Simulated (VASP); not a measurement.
LaPSe4:

```
La P Se
1.0
     4.25510    0.00000    0.00000
     0.00000    4.25510    0.00000
     0.00000    0.00000    7.33424
La P Se
1 1 4
Direct
  0.50000 0.50000 0.50000
  0.00000 0.00000 0.00000
  0.50000 0.00000 0.00000
  0.00000 0.50000 0.00000
  0.00000 0.00000 0.27700
  0.00000 0.00000 0.72300
```

The cell was generated, and may not be a known phase.

| Quantity | Value |
| --- | --- |
| Program | VASP 6.6.1 |
| Task | relaxation of cell and atoms |
| Functional | PBE |
| Potentials or basis | VASP PAW PBE potentials, release 64 (La, P, Se) |
| Cutoff | 500 eV |
| k mesh | 3 × 3 × 2 |
| Occupations | gaussian, width 0.15 eV |
| Spin | no spin polarisation |

At the start: pressure 25.5 GPa; volume 22.13 Å³/atom.

**Question.** Where does the relaxation end?

**Answer.** Over 8 steps the energy falls by 780.7 meV/atom and the volume is 26.93 Å³/atom (+21.7 %); space group P4/mmm (No. 123, to 0.1 Å) before and after.

Step by step:
| step | energy change (eV) | largest force (eV/Å) | pressure (GPa) | volume (Å³) |
| --- | --- | --- | --- | --- |
| 1 | 0.0000 | 9.3640 | 25.54 | 132.79 |
| 2 | -3.3562 | 1.0575 | -6.57 | 212.49 |
| 3 | -4.1670 | 1.1463 | -1.65 | 173.06 |
| 4 | -4.1673 | 1.1720 | -1.44 | 172.19 |
| 5 | -4.1663 | 1.1997 | -1.22 | 171.33 |
| 6 | -4.5356 | 0.8366 | -1.32 | 168.03 |
| 7 | -4.6786 | 0.1076 | -0.73 | 164.85 |
| 8 | -4.6845 | 0.0569 | 0.39 | 161.56 |

Final structure:
```
CELL_PARAMETERS angstrom
4.63330 0.00000 0.00000
0.00000 4.63330 0.00000
0.00000 0.00000 7.52594
ATOMIC_POSITIONS crystal
La 0.50000 0.50000 0.50000
P 0.00000 0.00000 0.00000
Se 0.50000 0.00000 0.00000
Se 0.00000 0.50000 0.00000
Se 0.00000 0.00000 0.32990
Se 0.00000 0.00000 0.67010
```

Caveat: the k points lie up to 0.45 Å⁻¹ apart in the final cell, too coarse for converged energies and pressures of a metal; the volume moved by over 15 % at a fixed basis, so the end points are rough; the relaxation stopped at a loose force limit of 0.08 eV/Å, so its end isn't a converged minimum.

The PBE cell relaxation behind this (6 atoms in its input) needed 9 min on one MPI rank of Intel Xeon (Emerald Rapids). The command was `mpirun -np 1 vasp_std > vasp.out`. The host was shared, so the time is rough.
